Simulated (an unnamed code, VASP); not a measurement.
# One calculation of InSb, two programs

```
In Sb
1.0
     6.07107    0.00000    0.00000
     0.00000    6.09928    0.00000
     0.00000    0.00000    3.25796
In Sb
2 2
Direct
  0.00000 0.00000 0.01354
  0.50000 0.50000 0.98646
  0.00000 0.50000 0.23422
  0.50000 0.00000 0.76578
```

Alike in both runs: task single point; functional PBE; k mesh 8 × 8 × 14; occupations gaussian, width 0.1 eV; no spin polarisation.

```csv
,VASP,unnamed code
version,VASP 6.6.1,unnamed code
potentials or method,"VASP PAW PBE potentials, release 64 (In_d, Sb)","scalar-relativistic, plane waves, PAW"
plane-wave cutoff (eV),500,420
valence electrons in the cell,36,56
```

The unnamed code gave:

```
gap on the k mesh at the Fermi level (eV)                     : none
pressure (GPa)                                                : -2.1
traceless stress, the component that is largest in VASP (GPa) : -0.07
```

Q: What did VASP give for the same quantities?

A: gap on the k mesh at the Fermi level (eV): none; pressure (GPa): -2.2; traceless stress, the component that is largest in VASP (GPa): -0.08.

A gap of «none» marks a metal or a gap that the smearing closes. With one functional, cell and mesh, what is left measures potentials, basis and numerics. VASP's potentials hold 36 valence electrons a cell and the unnamed code's 56, so a difference there can come from the potentials and not from the codes.

Neither program's run includes spin-orbit coupling.

Cost of the runs:

- unnamed code: 56 s of wall time on 1 thread of an Intel Xeon at 2.7 GHz, started by `dft run input.yaml --threads 1 --pin off --max-ram 2560MiB --backend cpu --events-out ev --progress --plain --runs-dir out`.

Each time is that of a single run on a shared host, so it is rough. A run may also have computed things that aren't shown. The unnamed code was a development build. These times show the scale of the cost.
